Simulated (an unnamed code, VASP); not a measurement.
# Two plane-wave programs on MgI2

The input POSCAR:

```
MgI2
1.0
    4.1400000000      0.0000000000      0.0000000000
   -2.0700000000      3.5853451717      0.0000000000
    0.0000000000      0.0000000000      6.8800000000
Mg I
1 2
Direct
   -0.0200000000     -0.0100000000      0.0075000000
    0.3533333333      0.6766666667      0.2425000000
    0.6666666667      0.3333333333      0.7500000000
```

File INCAR.step1:

```
ALGO = Normal
EDIFF = 1E-4
ENCUT = 520
GGA = PE
ISMEAR = -1
LASPH = T
LCHARG = F
LREAL = F
LWAVE = T
NBANDS = 15
NELM = 100
PREC = Accurate
SIGMA = 0.03
```

Contents of INCAR.step2:

```
ALGO = Normal
EDIFF = 1E-8
ENCUT = 520
ISIF = 2
ISMEAR = -1
ISTART = 1
LASPH = T
LCHARG = F
LEFG = T
LMIXTAU = T
LREAL = F
LWAVE = F
METAGGA = R2SCAN
NBANDS = 15
NELM = 100
PREC = Accurate
SIGMA = 0.03
```

The input KPOINTS:

```
k-points
0
Gamma
  7 7 4
```

Input for the unnamed code:

```yaml
crystal:
  lattice:
    - [4.14, 0.0, 0.0]
    - [-2.07, 3.5853451717, 0.0]
    - [0.0, 0.0, 6.88]
  atoms:
    - { symbol: Mg, position: [-0.02, -0.01, 0.0075] }
    - { symbol: I, position: [0.3533333333, 0.6766666667, 0.2425] }
    - { symbol: I, position: [0.6666666667, 0.3333333333, 0.75] }
kpoints:
  mp_grid: { grid: [7, 7, 4] }
scf:
  occupations: { method: fermi_dirac, width: 0.03 }
hamiltonian:
  xc: r2scan
  pseudopotentials: { kind: paw }
output:
  forces: true
  stress: true
  eigenvalues: true
  efg: { contact_densities: true }
  populations: true
  write_density: true
  write_potential: true
  elf: true
  volumetric_format: npy
```

Change from the starting cell: shortest bond scaled by 0.94, PAW files.

Alike in both runs: task electric field gradients; functional r2SCAN; k mesh 7 × 7 × 4; occupations fermi-dirac, width 0.03 eV; no spin polarisation.

|  | VASP | unnamed code |
| --- | --- | --- |
| version | VASP 6.6.1 | unnamed code |
| potentials or method | VASP PAW PBE potentials, release 64 (Mg, I) | PAW with the unnamed code's default frozen-core files, scalar-relativistic |
| plane-wave cutoff (eV) | 520 | 500 |
| valence electrons in the cell | 16 | 44 |

The unnamed code gave:

* gap on the k mesh at the Fermi level (eV): 4.07
* pressure (GPa): 0.7
* traceless stress, the component that is largest in VASP (GPa): -0.53
* rms of the force components (eV/Å): 0.253
* size of Vzz on the site where it differs most (V/Å²): 58.4

Estimate VASP's values.

gap on the k mesh at the Fermi level (eV): 4.04; pressure (GPa): 0.6; traceless stress, the component that is largest in VASP (GPa): -0.53; rms of the force components (eV/Å): 0.254; size of Vzz on the site where it differs most (V/Å²): 57.1.

VASP's potentials were made for PBE, not for r2SCAN. Atom by atom the forces differ by 0.009 eV/Å (rms over components). VASP's potentials hold 16 valence electrons a cell and the unnamed code's 44, so a difference there can come from the potentials and not from the codes.

Spin-orbit coupling is off throughout.

Cost of the runs:

- unnamed code: 27 s of wall time on 1 thread of an Intel Xeon Platinum 8488C (Sapphire Rapids), started by `dft run input.yaml --threads 1 --pin off --max-ram 3072MiB --backend cpu --events-out ev --progress --plain --runs-dir out`.

Each run was timed once on a host shared with other jobs, which can slow it. A time includes anything else that the run computed. The unnamed code was a development build. These times show the scale of the cost.
